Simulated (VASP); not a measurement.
Set up this calculation in VASP 6.6.1, as the native input.

- Task: single point
- Functional: PBE
- Potentials or basis: VASP PAW PBE potentials, release 64 (Ti_sv, H)
- Cutoff: 520 eV
- k mesh: 5 × 6 × 1
- Occupations: gaussian, width 0.1 eV
- Spin: no spin polarisation
- Dipole correction: yes
- Further INCAR settings: ALGO = Normal; EDIFF = 1e-06; NBANDS = 84

The structure of Ti12H lies in POSCAR:

```
Ti12H
1.0
    5.8763264169      0.0000000000      0.0000000000
    0.0000000000      4.6504654180      0.0000000000
    0.0000000000      0.0000000000     21.2842241737
Ti H
12 1
Direct
    0.0000000000      0.7500000000      0.1879326194
    0.5000000000      0.7500000000      0.1879326194
    0.2500000000      0.2500000000      0.2277825407
    0.7500000000      0.2500000000      0.2277825407
    0.2500000000      0.7500000000      0.3074823835
    0.7500000000      0.7500000000      0.3074823835
    0.0000000000      0.2500000000      0.3461291986
    0.5000000000      0.2500000000      0.3461291986
    0.0000000000      0.7500000000      0.4220680061
    0.5000000000      0.7500000000      0.4220680061
    0.2500000000      0.2500000000      0.4596937193
    0.7500000000      0.2500000000      0.4596937193
    0.2500000000      0.7500000000      0.4816097677
```

One way to write it, as run:

INCAR

```
SYSTEM = Ti12H
PREC = Accurate
ENCUT = 520
EDIFF = 1E-6
ISMEAR = 0
SIGMA = 0.1
LREAL = .FALSE.
LASPH = .TRUE.
NELM = 80
ALGO = Normal
ISIF = 2
LWAVE = .FALSE.
LCHARG = .TRUE.
LDIPOL = .TRUE.
IDIPOL = 3
DIPOL = 0.5 0.5 0.337
GGA = PE
LELF = .TRUE.
LVHAR = .TRUE.
LVACPOTAV = .TRUE.
NBANDS = 84
```

KPOINTS

```
Automatic mesh
0
G
  5 6 1
  0 0 0
```

Potentials or basis: VASP PAW PBE potentials, release 64 (Ti_sv, H).

Launch:

```bash
$ cat potpaw_PBE.64/Ti_sv/POTCAR potpaw_PBE.64/H/POTCAR > POTCAR
$ mpirun -np 1 vasp_std > vasp.out
```

Results of the run:

```json
{
 "Largest force": "0.570 eV/Å",
 "Band gap on the k mesh": "zero (an odd number of electrons rules out a gap without spin polarisation)"
}
```

Run time: 43 min on 1 thread of Intel(R) Xeon(R) Processor (Emerald Rapids) (shared host), peak memory 0.81 GiB.
